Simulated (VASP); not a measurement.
Here is a VASP 6.6.1 calculation.

File INCAR:

```
ALGO     = Normal         # electronic algorithm
EDIFF    = 1E-6           # SCF threshold, eV
ENCUT    = 500            # plane-wave cutoff, eV
GGA      = PS             # functional
GGA_COMPAT= False        
ISIF     = 2              # what is computed and relaxed
ISMEAR   = 0              # smearing method
LASPH    = True           # aspherical terms in the spheres
LCHARG   = False          # write CHGCAR
LREAL    = False          # projectors in reciprocal space
LWAVE    = False          # write WAVECAR
NBANDS   = 12             # bands
NELM     = 120            # most SCF steps
PREC     = Accurate       # precision mode
SIGMA    = 0.05           # smearing width, eV
```

Contents of KPOINTS:

```
k-points
0
Gamma
  18 18 18
```

File POSCAR:

```
Nb
1.0
   -1.6359549821      1.6359549821      1.6359549821
    1.6359549821     -1.6359549821      1.6359549821
    1.6359549821      1.6359549821     -1.6359549821
Nb
1
Direct
    0.0000000000      0.0000000000      0.0000000000
```

Potentials or basis: VASP PAW PBE potentials, release 64 (Nb_sv).

Command:

```bash
$ cat potpaw_PBE.64/Nb_sv/POTCAR > POTCAR
$ mpirun -np 1 vasp_std > vasp.out
```

Q: Estimate the pressure.

A: -0.4 GPa.

Q: Estimate the band gap on the k mesh.

A: Zero (an odd number of electrons rules out a gap without spin polarisation).

Caveat: the PAW data sets were made with another functional, which shifts forces and pressure a little.

Time and hardware: the PBEsol single point behind this took 20 s of wall time on one MPI rank of Intel Xeon (Emerald Rapids). The host was shared with other jobs.
